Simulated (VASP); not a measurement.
# Be2S5 (R-3m) in VASP: single point with PBE

Aim: the single point of Be2S5 with PBE.

All numbers are computed with VASP 6.6.1; they aren't measurements. Logs are shortened: lines on timing, memory, paths and dates and some standing lists are left out, and cuts for length are marked.

### Step 1. The cell of the first run

It takes space group R-3m (No. 166, trigonal). Conventional cell: a = 4.309 Å, b = 4.309 Å, c = 24.080 Å, α = 90.00°, β = 90.00°, γ = 120.00°. Within 2.7 Å of Be (site symmetry 3m) lie 4 S at 2.05 to 2.51 Å. S (site symmetry -3m) has 8 S at 2.38 to 2.49 Å and 6 Be at 3.21 Å within 3.3 Å. S (site symmetry 3m) has 1 Be at 2.05 Å and 6 S at 2.49 Å within 2.7 Å. S (site symmetry 3m) has 1 S at 2.38 Å and 3 Be at 2.51 Å within 3.1 Å.

The cell was generated, and may not be a known phase.

### Step 2. Single point, PBE

INCAR reads:

```
SYSTEM = Be2S5
ALGO = Normal ; EDIFF = 1E-6
ENCUT = 600 ; GGA = PE
GGA_COMPAT = .False. ; ISIF = 2
ISMEAR = 0 ; LASPH = .True.
LCHARG = .False. ; LREAL = .False.
LWAVE = .False. ; NBANDS = 26
NELM = 120 ; PREC = Accurate
SIGMA = 0.2
```

KPOINTS reads:

```
k-points
0
Gamma
  4 4 4
  0 0 0
```

POSCAR reads:

```
Be2S5
1.0
    2.1546171196      1.2439687740      8.0266821889
   -2.1546171196      1.2439687740      8.0266821889
    0.0000000000     -2.4879375480      8.0266821889
Be S
2 5
Direct
    0.0822130442      0.0822130442      0.0822130442
    0.9177869558      0.9177869558      0.9177869558
    0.5000000000      0.5000000000      0.5000000000
    0.1671923717      0.1671923717      0.1671923717
    0.8328076283      0.8328076283      0.8328076283
    0.4010070161      0.4010070161      0.4010070161
    0.5989929839      0.5989929839      0.5989929839
```

Potentials or basis: VASP PAW PBE potentials, release 64 (Be, S).

The run is started by

```bash
> cat potpaw_PBE.64/Be/POTCAR potpaw_PBE.64/S/POTCAR > POTCAR
> mpirun -np 1 vasp_std > vasp.out
```

OUTCAR:

```text
SYSTEM = Be2S5
   EDIFF = 1E-6
   ENCUT = 600
   GGA = PE
   ISIF = 2
   ISMEAR = 0
   LASPH = .True.
   LREAL = .False.
   NELM = 120
   PREC = Accurate

 ion  position               nearest neighbor table
   1  0.082  0.082  0.082-   4 2.05   6 2.51   6 2.51   6 2.51
   2  0.918  0.918  0.918-   5 2.05   7 2.51   7 2.51   7 2.51
   3  0.500  0.500  0.500-   6 2.38   7 2.38   4 2.49   5 2.49   4 2.49   4 2.49   5 2.49   5 2.49

   4  0.167  0.167  0.167-   1 2.05   3 2.49   3 2.49   3 2.49   5 2.49   5 2.49   5 2.49
   5  0.833  0.833  0.833-   2 2.05   3 2.49   3 2.49   3 2.49   4 2.49   4 2.49   4 2.49
   6  0.401  0.401  0.401-   3 2.38   1 2.51   1 2.51   1 2.51
   7  0.599  0.599  0.599-   3 2.38   2 2.51   2 2.51   2 2.51

  LATTYP: Found a trigonal (rhomboedric) cell.
 ALAT       =     8.4034195542
 COS(alpha) =     0.8685204787

  Lattice vectors:

 A1 = (   2.1546171196,   1.2439687740,   8.0266821889)
 A2 = (  -2.1546171196,   1.2439687740,   8.0266821889)
 A3 = (   0.0000000000,  -2.4879375480,   8.0266821889)

Analysis of symmetry for initial positions (statically):
=====================================================================
 Subroutine PRICEL returns:
 Original cell was already a primitive cell.

 Routine SETGRP: Setting up the symmetry group for a
 trigonal (rhombohedral) supercell.

 Subroutine GETGRP returns: Found 12 space group operations
 (whereof 12 operations were pure point group operations)
 out of a pool of 12 trial point group operations.

The static configuration has the point symmetry D_3d.

Analysis of symmetry for dynamics (positions and initial velocities):
=====================================================================
 Subroutine PRICEL returns:
 Original cell was already a primitive cell.

 Routine SETGRP: Setting up the symmetry group for a
 trigonal (rhombohedral) supercell.

 Subroutine GETGRP returns: Found 12 space group operations
 (whereof 12 operations were pure point group operations)
 out of a pool of 12 trial point group operations.

The dynamic configuration has the point symmetry D_3d.

 Subroutine INISYM returns: Found 12 space group operations
 (whereof 12 operations are pure point group operations),
 and found     1 'primitive' translations

----------------------------------------------------------------------------------------

                                     Primitive cell

  volume of cell :     129.0824

  direct lattice vectors                    reciprocal lattice vectors
     2.154617120  1.243968774  8.026682189     0.232059792  0.133979783  0.041528159
    -2.154617120  1.243968774  8.026682189    -0.232059792  0.133979783  0.041528159
     0.000000000 -2.487937548  8.026682189     0.000000000 -0.267959566  0.041528159

  length of vectors
     8.403419554  8.403419554  8.403419554     0.271158473  0.271158473  0.271158473

  position of ions in fractional coordinates (direct lattice)
     0.082213044  0.082213044  0.082213044
     0.917786956  0.917786956  0.917786956
     0.500000000  0.500000000  0.500000000
     0.167192372  0.167192372  0.167192372
     0.832807628  0.832807628  0.832807628
     0.401007016  0.401007016  0.401007016
     0.598992984  0.598992984  0.598992984

  ion indices of the primitive-cell ions
   primitive index   ion index
                 1           1
                 2           2
                 3           3
                 4           4
                 5           5
                 6           6
                 7           7

----------------------------------------------------------------------------------------

 KPOINTS: k-points

Automatic generation of k-mesh.
 Grid dimensions read from file:
 generate k-points for:    4    4    4

 Generating k-lattice:

  Cartesian coordinates                     Fractional coordinates (reciprocal lattice)
     0.058014948  0.033494946  0.010382040     0.250000000  0.000000000  0.000000000
    -0.058014948  0.033494946  0.010382040     0.000000000  0.250000000  0.000000000
     0.000000000 -0.066989892  0.010382040     0.000000000  0.000000000  0.250000000

  Length of vectors
     0.067789618  0.067789618  0.067789618

  Shift w.r.t. Gamma in fractional coordinates (k-lattice)
     0.000000000  0.000000000  0.000000000

 Subroutine IBZKPT returns following result:
 ===========================================

 Found     13 irreducible k-points:

 Following reciprocal coordinates:
            Coordinates               Weight
  0.000000  0.000000  0.000000      1.000000
  0.250000  0.000000  0.000000      6.000000
  0.500000  0.000000  0.000000      3.000000
  0.250000  0.250000  0.000000      6.000000
  0.500000  0.250000  0.000000     12.000000
 -0.250000  0.250000  0.000000      6.000000
  0.500000  0.500000  0.000000      3.000000
  0.250000  0.250000  0.250000      2.000000
  0.500000  0.250000  0.250000      6.000000
 -0.250000  0.250000  0.250000      6.000000
  0.500000  0.500000  0.250000      6.000000
 -0.250000  0.500000  0.250000      6.000000
  0.500000  0.500000  0.500000      1.000000
   k-points           NKPTS =     13   k-points in BZ     NKDIM =     13   number of bands    NBANDS=     26
   number of dos      NEDOS =    301   number of ions     NIONS =      7
   total plane-waves  NPLWV = 343000
   dimension x,y,z NGX =    70 NGY =   70 NGZ =   70
   dimension x,y,z NGXF=   140 NGYF=  140 NGZF=  140
   ions per type =               2   5
   NGX,Y,Z   is equivalent  to a cutoff of  13.85, 13.85, 13.85 a.u.
   NGXF,Y,Z  is equivalent  to a cutoff of  27.70, 27.70, 27.70 a.u.
 SYSTEM =  Be2S5
   PREC   = accura    normal or accurate (medium, high low for compatibility)
   ISTART =      0    job   : 0-new  1-cont  2-samecut
   ICHARG =      2    charge: 1-file 2-atom 10-const
   ISPIN  =      1    spin polarized calculation?
   LNONCOLLINEAR =      F non collinear calculations
   LSORBIT =      F    spin-orbit coupling
   LASPH  =      T    aspherical Exc in radial PAW
   ENCUT  =  600.0 eV  44.10 Ry    6.64 a.u.  16.78 16.78 16.78*2*pi/ulx,y,z
   NELM   =    120;   NELMIN=  2; NELMDL= -5     # of ELM steps
   EDIFF  = 0.1E-05   stopping-criterion for ELM
   LREAL  =      F    real-space projection
   EDIFFG = 0.1E-04   stopping-criterion for IOM
   NSW    =      0    number of steps for IOM
   IBRION =     -1    ionic relax: 0-MD 1-quasi-New 2-CG
   NFREE  =      0    steps in history (QN), initial steepest desc. (CG)
   ISIF   =      2    stress and relaxation
   ISYM   =      2    0-nonsym 1-usesym 2-fastsym
   POTIM  = 0.5000    time-step for ionic-motion
   TEBEG  =    0.0;   TEEND  =   0.0 temperature during run
   PSTRESS=    0.0 pullay stress
   NELECT =      34.0000    total number of electrons
   NUPDOWN=      -1.0000    fix difference up-down
   EMIN   =  10.00;   EMAX   =-10.00  energy-range for DOS
   EFERMI =   0.00;   METHOD = LEGACY
   ISMEAR =     0;   SIGMA  =   0.20  broadening in eV -4-tet -1-fermi 0-gaus
   EFERMI_NEDOS =   21; number of points for ismear=-14 and -15
   IALGO  =     38    algorithm
   IMIX   =      4    mixing-type and parameters
     AMIX     =   0.40;   BMIX     =  1.00
     AMIX_MAG =   1.60;   BMIX_MAG =  1.00
  volume/ion in A,a.u.               =      18.44       124.44
  Fermi-wavevector in a.u.,A,eV,Ry     =   1.049411  1.983099 14.983591  1.101263
  Thomas-Fermi vector in A             =   2.184372
   LORBIT       =      0    0 simple, 1 ext, 2 COOP (PROOUT), +10 PAW based schemes
   GGA     = PE    functional components
   LHFCALC =     F    Hartree Fock is set to
   AEXX    =    0.0000 exact exchange contribution
   IVDW    =     0    specifies the selected vdW correction
   LEPSILON=     F    determine dielectric tensor
   LRPA    =     F    only Hartree local field effects (RPA)
 non-spin polarized calculation
 Gauss-broadening in eV      SIGMA  =   0.20
  energy-cutoff  :      600.00
  volume of cell :      129.08
 maximum number of plane-waves:      4346
 NGX is ok and might be reduce to    70

 number of electron      34.0000000 magnetization

 Free energy of the ion-electron system (eV)
  ---------------------------------------------------
  ext. energy  EPLUGINS =         0.00000000
  ---------------------------------------------------
  free energy    TOTEN  =       -25.67836164 eV

  energy without entropy =      -25.59965792  energy(sigma->0) =      -25.63900978

 E-fermi :   5.3054     XC(G=0):  -9.1548

 val. band max:        5.1061778107   @ k =   0.5000   0.5000   0.0000
 cond. band min:       5.3397299871   @ k =   0.0000   0.0000   0.0000
 fundamental gap:      0.2335521764
 Fermi energy:         5.3054436736

 k-point     1 :       0.0000    0.0000    0.0000
  band No.  band energies     occupation
      1     -13.1790      2.00000
      2      -8.4958      2.00000
      3      -8.1822      2.00000
      4      -5.9588      2.00000
      5      -5.9213      2.00000
      6      -2.0805      2.00000
[... 18 lines left out ...]
     25      10.1808      0.00000
     26      10.1929      0.00000

 k-point     2 :       0.2500    0.0000    0.0000
  band No.  band energies     occupation
      1     -12.5983      2.00000
      2      -8.6354      2.00000
      3      -8.3631      2.00000
      4      -7.3827      2.00000
      5      -6.5066      2.00000
      6      -3.3139      2.00000
[... 18 lines left out ...]
     25       8.9273      0.00000
     26       9.7916      0.00000

 k-point     3 :       0.5000    0.0000    0.0000
  band No.  band energies     occupation
      1     -11.1813      2.00000
      2     -10.5612      2.00000
      3      -8.2056      2.00000
      4      -7.9257      2.00000
      5      -6.6700      2.00000
      6      -3.8995      2.00000
[... 253 lines left out ...]
 k-point    12 :      -0.2500    0.5000    0.2500
  band No.  band energies     occupation
      1     -11.4901      2.00000
      2      -9.5338      2.00000
      3      -8.9079      2.00000
      4      -8.2500      2.00000
      5      -6.9210      2.00000
      6      -1.7141      2.00000
[... 18 lines left out ...]
     25      10.0382      0.00000
     26      10.0771      0.00000

 k-point    13 :       0.5000    0.5000    0.5000
  band No.  band energies     occupation
      1     -13.1774      2.00000
      2      -8.6254      2.00000
      3      -8.0547      2.00000
      4      -5.9631      2.00000
      5      -5.8336      2.00000
      6      -2.3157      2.00000
[... 18 lines left out ...]
     25      10.1690      0.00000
     26      10.1692      0.00000

------------------------ aborting loop because EDIFF is reached ----------------------------------------

  FORCE on cell =-STRESS in cart. coord.  units (eV):
  Direction    XX          YY          ZZ          XY          YZ          ZX
  --------------------------------------------------------------------------------------
  -------------------------------------------------------------------------------------
  Total       -0.1558179     -0.1558179      0.4074976      0.0000000     -0.0000000      0.0000000
  in kB       -1.9340200     -1.9340200      5.0578821      0.0000000     -0.0000000      0.0000000
  external PRESSURE =       0.3966140 kB  Pullay stress =       0.0000000 kB

 VOLUME and BASIS-vectors are now :
 -----------------------------------------------------------------------------
  energy-cutoff  :      600.00
  volume of cell :      129.08
      direct lattice vectors                 reciprocal lattice vectors
     2.154617120  1.243968774  8.026682189     0.232059792  0.133979783  0.041528159
    -2.154617120  1.243968774  8.026682189    -0.232059792  0.133979783  0.041528159
     0.000000000 -2.487937548  8.026682189     0.000000000 -0.267959566  0.041528159

 POSITION                                       TOTAL-FORCE (eV/Angst)
 -----------------------------------------------------------------------------------
      0.00000      0.00000      1.97969         0.000000      0.000000     -0.006615
      0.00000      0.00000     22.10035         0.000000      0.000000      0.006615
      0.00000      0.00000     12.04002        -0.000000      0.000000      0.000000
      0.00000      0.00000      4.02600         0.000000     -0.000000      0.032166
      0.00000      0.00000     20.05405         0.000000     -0.000000     -0.032166
      0.00000      0.00000      9.65627         0.000000     -0.000000     -0.026185
      0.00000      0.00000     14.42378         0.000000      0.000000      0.026185
 -----------------------------------------------------------------------------------
    total drift:                               -0.000000     -0.000000      0.000000

  FREE ENERGIE OF THE ION-ELECTRON SYSTEM (eV)
  ---------------------------------------------------
  free  energy   TOTEN  =       -25.6783616447 eV

  energy  without entropy=      -25.5996579236  energy(sigma->0) =      -25.63900978
```

Wall time 6.7 min (1 thread of Intel Xeon (Emerald Rapids), shared host); peak memory 0.66 GiB.

Results:

```yaml
Free_energy: -25.6784 eV
Pressure: 0.0 GPa
Largest_force: 0.032 eV/Å
Band_gap_on_the_k_mesh: zero (bands 17 and 18 overlap by 0.27 eV)
```

Forces on the atoms (eV/Å):
```
Be   0.000  0.000 -0.007
Be   0.000  0.000  0.007
S    0.000  0.000  0.000
S    0.000  0.000  0.032
S    0.000  0.000 -0.032
S    0.000  0.000 -0.026
S    0.000  0.000  0.026
```

Stress tensor (GPa, compression positive):
```
-0.19  0.00  0.00
 0.00 -0.19  0.00
 0.00  0.00  0.51
```

Levels at points of the mesh, in eV from the Fermi level:
| k point | band 14 | band 15 | band 16 | band 17 | band 18 | band 19 | band 20 | band 21 |
| --- | --- | --- | --- | --- | --- | --- | --- | --- |
| (0.00, 0.00, 0.00) | -3.33 | -2.73 | -2.73 | -2.47 | 0.03 | 0.98 | 2.09 | 2.09 |
| (0.50, 0.00, 0.00) | -3.11 | -2.41 | -1.97 | -0.32 | -0.20 | 1.01 | 1.25 | 1.57 |
| (0.50, 0.50, 0.00) | -2.86 | -2.41 | -1.79 | -0.33 | -0.20 | 1.02 | 1.17 | 1.32 |
| (0.50, 0.50, 0.50) | -2.99 | -2.78 | -2.78 | -1.89 | 0.46 | 0.67 | 1.00 | 2.06 |

Caveat: the k points lie up to 0.43 Å⁻¹ apart; semilocal functionals underestimate gaps, and a narrow one can read as zero.

The gap in the log of VASP goes by the Fermi energy; the results here count the filled bands.